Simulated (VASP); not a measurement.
A run of VASP 6.6.1 is set up as follows.

Contents of INCAR:

```
  PREC = Accurate
  ENCUT = 520
  EDIFF = 1E-6
  ISMEAR = 0
  SIGMA = 0.15
  LREAL = F
  LASPH = T
  NELM = 100
  ALGO = Normal
  ISIF = 2
  LWAVE = F
  LCHARG = F
  GGA = PS
  NBANDS = 16
```

File KPOINTS:

```
Automatic mesh
0
Gamma
  18 18 12
```

Contents of POSCAR:

```
ZrB2
1.0
    2.9467149646      0.0000000000      0.0000000000
   -1.4733574823      2.5519300170      0.0000000000
    0.0000000000      0.0000000000      3.6978326091
Zr B
1 2
Direct
    0.0000000000      0.0000000000      0.0000000000
    0.3333333333      0.6666666667      0.5000000000
    0.6666666667      0.3333333333      0.5000000000
```

Potentials or basis: VASP PAW PBE potentials, release 64 (Zr_sv, B).

Launch:

```bash
$ cat potpaw_PBE.64/Zr_sv/POTCAR potpaw_PBE.64/B/POTCAR > POTCAR
$ mpirun -np 1 vasp_std > vasp.out
```

Question: What does it give for the pressure?

Answer: 27.7 GPa.

Question: Estimate the band gap on the k mesh.

Answer: Zero (bands 9 and 10 overlap by 1.10 eV).

Stress tensor (GPa, compression positive):
```
44.41  0.00  0.00
 0.00 44.41  0.00
 0.00  0.00 -5.79
```

Caveat: the stress differs along the axes, from -6 to 44 GPa; the PAW data sets were made with another functional, which shifts forces and pressure a little.

The PBEsol single point behind this (3 atoms in its input) took 40 s (wall time) on one MPI rank of Intel Xeon 6975P-C (Granite Rapids). The host was shared, so the time is rough.
